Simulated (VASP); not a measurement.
Runs of VASP 6.6.1 on BN. The structure is that of space group P6_3/mmc (No. 194), or close to it. The cells are those of the table. 

```csv
task,cell,cutoff (eV),smearing,gap on the mesh (eV),pressure (GPa)
single point,"a = 2.489, b = 2.489, c = 6.495 Å, angles 90.0, 90.0, 120.0°, 4 atoms",600,gaussian 0.02 eV,4.05,0.3
single point,"a = 2.498, b = 2.498, c = 6.636 Å, angles 90.0, 90.0, 120.0°, 4 atoms",600,gaussian 0.1 eV,4.09,(a)
electric field gradients,"a = 2.489, b = 2.489, c = 6.490 Å, angles 90.0, 90.0, 120.0°, 4 atoms",520,gaussian 0.01 eV,4.05,0.5
single point,"a = 2.489, b = 2.489, c = 6.490 Å, angles 90.0, 90.0, 120.0°, 4 atoms",600,gaussian 0.01 eV,4.05,0.3
```

Alike in all rows: level LDA; potentials or basis VASP PAW LDA potentials, release 64 (B, N); no spin polarisation; k mesh 12 × 12 × 4.

Problem. Fill in the values left out.

Solution. (a) -2.7.

A k mesh can miss the band edges.

Timing: 4 timed runs behind this (inputs of 4 atoms) needed 21 to 30 s of wall time each, on one MPI rank of Intel Xeon (Emerald Rapids) or Intel Xeon 8481C. Launch command: `mpirun -np 1 vasp_std > vasp.out`. The hosts were shared with other jobs.
